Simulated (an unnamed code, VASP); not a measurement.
## Zn in VASP and in the unnamed code

```
Zn
1.0
     2.43084    0.00000    0.00000
    -1.21542    2.10517    0.00000
     0.00000    0.00000    5.61451
Zn
2
Cartesian
  0.0000 0.0000 1.7174
  0.0000 0.0000 3.8971
```

Alike in both runs: task single point; functional PBE; k mesh 12 × 12 × 4; occupations gaussian, width 0.1 eV; no spin polarisation.

```csv
,VASP,unnamed code
version,VASP 6.6.1,unnamed code
potentials or method,"VASP PAW PBE potentials, release 64 (Zn)","scalar-relativistic, plane waves, PAW"
plane-wave cutoff (eV),520,420
valence electrons in the cell,24,24
```

|  | VASP | unnamed code | unnamed code less VASP |
| --- | --- | --- | --- |
| gap on the k mesh at the Fermi level (eV) | none | none | - |
| rms of the force components (eV/Å) | 2.176 | 2.133 | -0.0427 |

Atom by atom the forces differ by 0.043 eV/Å (rms over components). A gap of «none» marks a metal or a gap that the smearing closes.

Time and hardware:

- unnamed code: 1.6 s of wall time on 1 thread of an Arm Neoverse V1, started by `dft run input.yaml --threads 1 --pin off --max-ram 2560MiB --backend cpu --events-out ev --progress --plain --runs-dir out`.

Each run was timed once on a host shared with other jobs, which can slow it. A time includes anything else that the run computed. The unnamed code was a development build. These times show the scale of the cost.
